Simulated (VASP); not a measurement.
A run of VASP 6.6.1 is set up as follows.

Contents of POSCAR:

```
BaTe
1.0
    0.0000000000      3.5323793482      3.5323793482
    3.5323793482      0.0000000000      3.5323793482
    3.5323793482      3.5323793482      0.0000000000
Ba Te
1 1
Direct
    0.0000000000      0.0000000000      0.0000000000
    0.5000000000      0.5000000000      0.5000000000
```

The input INCAR.step1:

```
SYSTEM = BaTe
ALGO = Normal
EDIFF = 1E-4
ENCUT = 600
GGA = PE
ISMEAR = -1
LASPH = .True.
LCHARG = .False.
LREAL = .False.
LWAVE = .True.
NELM = 100
PREC = Accurate
SIGMA = 0.02
```

Contents of INCAR.step2:

```
SYSTEM = BaTe
ALGO = Normal
EDIFF = 1E-6
EDIFFG = -0.005
ENCUT = 600
IBRION = 2
ISIF = 3
ISMEAR = -1
ISTART = 1
LASPH = .True.
LCHARG = .False.
LMIXTAU = .True.
LREAL = .False.
LWAVE = .False.
METAGGA = R2SCAN
NELM = 100
NSW = 80
PREC = Accurate
SIGMA = 0.02
```

The input KPOINTS:

```
k-points
0
Gamma
  6 6 6
  0 0 0
```

Potentials or basis: VASP PAW PBE potentials, release 64 (Ba_sv, Te).

Run with:

```console
$ cat potpaw_PBE.64/Ba_sv/POTCAR potpaw_PBE.64/Te/POTCAR > POTCAR
$ cp INCAR.step1 INCAR
$ mpirun -np 1 vasp_std > vasp.out
$ cp INCAR.step2 INCAR
$ mpirun -np 1 vasp_std > vasp.out
```

**Question.** What does it give for the band gap on the k mesh?

**Answer.** 1.95 eV (least direct gap 2.34 eV).

**Question.** What does it give for the space group after relaxing (to 0.1 Å)?

**Answer.** Fm-3m (No. 225).

**Question.** Estimate the relaxed volume.

**Answer.** 44.49 Å³/atom.

**Question.** What does it give for the relaxed cell?

**Answer.** a = 5.011 Å, b = 5.011 Å, c = 5.011 Å, α = 60.00°, β = 60.00°, γ = 60.00°.

Final structure:
```xyz
2
Lattice="0.0000 3.5433 3.5433 3.5433 0.0000 3.5433 3.5433 3.5433 0.0000" Properties=species:S:1:pos:R:3 pbc="T T T"
Ba    0.0000    0.0000    0.0000
Te    3.5433    3.5433    3.5433
```

Caveat: the PAW data sets were made with another functional, which shifts forces and pressure a little; spin-orbit coupling is left out, which moves the levels of the heavy elements. r2SCAN opens gaps a little over a GGA but as a rule still falls short of measured ones.

Timing: the r2SCAN cell relaxation behind this (2 atoms in its input) needed 2.9 min (wall time) on one MPI rank of Intel Xeon Platinum 8275CL (Skylake/Cascade Lake). The host was shared with other jobs.
